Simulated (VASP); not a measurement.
Input of a VASP 6.6.1 run:

Contents of INCAR:

```
PREC = Accurate ; ENCUT = 450
EDIFF = 1E-7 ; ISMEAR = -1
SIGMA = 0.05 ; LREAL = False
LASPH = True ; NELM = 120
ALGO = Normal ; ISIF = 2
LWAVE = False ; LCHARG = False
GGA = CA ; IBRION = 2
NSW = 100 ; EDIFFG = -0.01
GGA_COMPAT = False ; NELMIN = 4
```

File KPOINTS:

```
Automatic mesh
0
Gamma
  9 9 9
```

Contents of POSCAR:

```
TiB
1.0
    0.0000000000      2.1010000000      2.1010000000
    2.1010000000      0.0000000000      2.1010000000
    2.1010000000      2.1010000000      0.0000000000
Ti B
1 1
Direct
    0.2475751700      0.2554354100      0.2381892600
   -0.0254422800     -0.0012937900      0.0303344500
```

Potentials or basis: VASP PAW LDA potentials, release 64 (Ti_sv, B).

The run is started by

```bash
$ cat potpaw_LDA.64/Ti_sv/POTCAR potpaw_LDA.64/B/POTCAR > POTCAR
$ mpirun -np 1 vasp_std > vasp.out
```

**Question.** Estimate the band gap on the k mesh.

**Answer.** Zero (an odd number of electrons rules out a gap without spin polarisation).

**Question.** Predict the energy gained by relaxing.

**Answer.** 51.5 meV/atom.

Final structure:
```
Ti B
1.0
     0.00000    2.10100    2.10100
     2.10100    0.00000    2.10100
     2.10100    2.10100    0.00000
Ti B
1 1
Cartesian
  1.0743 1.0407 1.0256
  0.0238 2.0912 2.0761
```

Timing: a run of the LDA relaxation behind this (2 atoms in its input) took 6.5 min of wall time on one MPI rank of AMD EPYC 7R43 (Zen 3). The host was shared with other jobs, which can slow a run.
